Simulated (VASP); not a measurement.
**K3Mg4SiF12 (a cell with a defect): relaxation of the atoms with PBEsol**

K3Mg4SiF12 (a cell with a defect):

```
CELL_PARAMETERS angstrom
7.98254 0.00000 0.00000
0.00000 7.98254 0.00000
0.00000 0.00000 7.98254
ATOMIC_POSITIONS crystal
Si 0.00206 0.99940 0.99986
Si 0.50253 0.49846 0.49683
K 0.00089 0.00318 0.50151
K 0.00165 0.49873 0.00055
K 0.00659 0.49454 0.49941
K 0.49627 0.99890 0.00152
K 0.50091 0.99999 0.49942
K 0.49673 0.50341 0.00383
Mg 0.25299 0.25311 0.25021
Mg 0.24568 0.24560 0.75560
Mg 0.24902 0.74832 0.24903
Mg 0.25246 0.75008 0.74743
Mg 0.75332 0.24891 0.24879
Mg 0.74835 0.25200 0.74697
Mg 0.74699 0.74723 0.24657
Mg 0.74720 0.75086 0.74815
F 0.24935 0.25632 0.00347
F 0.25167 0.25230 0.50196
F 0.25425 0.74748 0.00456
F 0.25123 0.75009 0.50167
F 0.75023 0.25070 0.00271
F 0.74797 0.24674 0.49539
F 0.74595 0.74882 0.99888
F 0.74604 0.75077 0.50167
F 0.00007 0.25443 0.24948
F 0.00179 0.25193 0.74869
F 0.99830 0.74900 0.25385
F 0.00056 0.74359 0.75370
F 0.50078 0.25041 0.25120
F 0.49790 0.25493 0.75115
F 0.50136 0.75181 0.25289
F 0.50190 0.74660 0.75128
F 0.24516 0.00149 0.25599
F 0.24814 0.99848 0.74353
F 0.24751 0.49836 0.25281
F 0.25220 0.49776 0.75149
F 0.74865 0.00460 0.25009
F 0.75306 0.99956 0.74955
F 0.75561 0.50037 0.25112
F 0.74594 0.50088 0.75059
```

```
Program                : VASP 6.6.1
Task                   : relaxation of the atoms
Functional             : PBEsol
Potentials or basis    : VASP PAW PBE potentials, release 64 (Si, K_sv, Mg, F)
Cutoff                 : 520 eV
k mesh                 : 1 × 1 × 1, shifted
Occupations            : fermi-dirac, width 0.05 eV
Spin                   : no spin polarisation
Dipole correction      : no
Further INCAR settings : LREAL = Auto; ALGO = Normal; EDIFF = 1e-07; ISYM = -1; IBRION = 2; EDIFFG = -0.03; NSW = 100
```

```
Energy gained by relaxing    : 28.0 meV/atom
Ionic steps                  : 72
Pressure after relaxing      : 1.1 GPa
Largest force after relaxing : 0.028 eV/Å
```

Forces in eV/Å, atoms in the order of the input:
```
Si   0.009 -0.009  0.010
Si   0.001  0.002 -0.007
K    0.001 -0.001 -0.001
K   -0.001 -0.001  0.006
K   -0.001 -0.001  0.010
K    0.007 -0.002 -0.006
K    0.005  0.000 -0.005
K    0.000 -0.007 -0.001
Mg   0.000  0.005 -0.006
Mg   0.008 -0.006  0.018
Mg   0.000  0.002 -0.003
Mg   0.002  0.006  0.012
Mg  -0.017 -0.005 -0.020
Mg  -0.003  0.003  0.006
Mg   0.004 -0.014 -0.007
Mg   0.000 -0.005 -0.004
F   -0.002 -0.003 -0.015
F   -0.010  0.011 -0.001
F   -0.008  0.017  0.010
F   -0.001 -0.013 -0.011
F    0.002  0.005  0.011
F    0.013 -0.018 -0.004
F   -0.001 -0.006 -0.010
F    0.010  0.010  0.024
F    0.014  0.000  0.001
F    0.002 -0.004 -0.008
F   -0.011  0.002 -0.010
F   -0.017  0.012  0.005
F    0.003 -0.011  0.008
F    0.014  0.005 -0.010
F   -0.005  0.005  0.002
F   -0.001 -0.009  0.011
F    0.002  0.000  0.008
F    0.000  0.019 -0.002
F    0.003 -0.003 -0.014
F   -0.009  0.002  0.004
F   -0.007  0.006  0.003
F   -0.008 -0.001 -0.002
F   -0.012 -0.002  0.008
F    0.015  0.008 -0.012
```

Stress tensor (GPa, compression positive):
```
1.65 0.28 0.29
0.28 0.02 0.28
0.29 0.28 1.65
```

The path:
| step | energy change (eV) | largest force (eV/Å) | pressure (GPa) |
| --- | --- | --- | --- |
| 1 | 0.0000 | 0.5885 | -0.25 |
| 3 | -0.1165 | 0.1388 | -0.35 |
| 5 | -0.1447 | 0.1160 | -0.39 |
| 7 | -0.1530 | 0.0579 | -0.41 |
| 9 | -0.1573 | 0.0683 | -0.41 |
| 11 | -0.1625 | 0.0794 | -0.41 |
| 13 | -0.1766 | 0.0882 | -0.42 |
| 15 | -0.1701 | 0.3620 | -0.42 |
| 17 | -0.1980 | 0.2227 | -0.45 |
| 19 | -0.2043 | 0.2113 | -0.45 |
| 21 | -0.2063 | 0.1990 | -0.45 |
| 23 | -0.2230 | 0.1571 | -0.47 |
| 25 | -0.2377 | 0.2023 | -0.47 |
| 27 | -0.2693 | 0.2425 | -0.48 |
| 29 | -0.2944 | 0.3212 | -0.42 |
| 31 | -0.3419 | 0.3512 | -0.16 |
| 33 | -0.3738 | 0.3688 | -0.18 |
| 35 | -0.1943 | 2.7034 | 1.14 |
| 37 | -0.4479 | 0.3995 | 0.23 |
| 39 | -0.5832 | 0.8496 | 0.79 |
| 41 | -0.7579 | 0.7377 | 0.83 |
| 43 | -0.8680 | 0.4129 | 0.93 |
| 45 | -0.9318 | 0.3698 | 1.03 |
| 47 | -0.9724 | 0.2555 | 1.01 |
| 49 | -0.9981 | 0.1488 | 0.97 |
| 51 | -1.0152 | 0.2558 | 0.93 |
| 53 | -1.0326 | 0.1700 | 0.92 |
| 55 | -1.0358 | 0.1921 | 0.92 |
| 57 | -1.0569 | 0.1569 | 1.03 |
| 59 | -1.0772 | 0.2178 | 1.12 |
| 61 | -1.0933 | 0.1518 | 1.17 |
| 63 | -1.1039 | 0.1117 | 1.13 |
| 65 | -1.1109 | 0.0782 | 1.11 |
| 67 | -1.1149 | 0.0814 | 1.11 |
| 69 | -1.1170 | 0.0396 | 1.11 |
| 71 | -1.1187 | 0.0474 | 1.11 |
| 72 | -1.1198 | 0.0285 | 1.10 |

Final structure:
```xyz
40
Lattice="7.9825 0.0000 0.0000 0.0000 7.9825 0.0000 0.0000 0.0000 7.9825" Properties=species:S:1:pos:R:3 pbc="T T T"
Si    0.2431    7.5045    0.2201
Si    4.2118    3.5038    4.2527
K     0.0173    7.9744    4.0209
K     7.9753    3.9204    7.9700
K     0.0333    3.9913    3.9991
K     4.0131    0.0016    0.0315
K     3.9777    7.8945    3.9926
K     4.0086    3.9991    0.0381
Mg    1.9882    1.9858    1.9948
Mg    1.9190    1.9904    5.9966
Mg    2.0807    5.9666    2.0826
Mg    2.0002    5.9798    5.9158
Mg    5.9913    2.0015    1.9322
Mg    6.0737    1.9718    6.0822
Mg    5.9173    5.9919    2.0012
Mg    5.9888    5.9877    5.9922
F     2.1311    2.0678    7.9481
F     1.8931    1.9219    4.0159
F     1.7548    6.2468    0.0141
F     1.9155    5.9867    3.9808
F     5.9060    1.9672    7.9769
F     5.7237    2.3016    4.0162
F     5.8536    5.9412    0.0230
F     6.1108    6.0261    3.9543
F     7.9398    2.0435    2.1499
F     7.9677    1.9999    5.9042
F     0.0180    6.2805    1.7498
F     0.0209    5.8908    5.8586
F     4.0094    1.9657    1.8900
F     4.0022    2.2624    5.7443
F     3.9794    5.9586    1.9239
F     3.9541    6.0583    6.1080
F     2.1695    7.9505    2.1446
F     2.0570    0.0123    5.9776
F     1.8335    4.0471    1.8661
F     1.9900    4.0027    6.0551
F     5.9476    0.0239    2.0964
F     5.8500    0.0602    5.8255
F     6.0894    4.0144    1.9562
F     6.1063    3.9565    6.1529
```

Levels at points of the mesh, in eV from the Fermi level:
| k point | band 120 | band 121 | band 122 | band 123 | band 124 | band 125 | band 126 | band 127 |
| --- | --- | --- | --- | --- | --- | --- | --- | --- |
| (0.25, 0.25, 0.25) | -5.95 | -4.79 | -4.66 | -0.04 | 0.04 | 0.80 | 1.00 | 1.48 |

Run time: 2.4 h on 1 thread of Intel(R) Xeon(R) Platinum 8259CL CPU @ 2.50GHz (Skylake/Cascade Lake) (shared host), peak memory 0.59 GiB.

Caveat: the PAW data sets were made with another functional, which shifts forces and pressure a little.
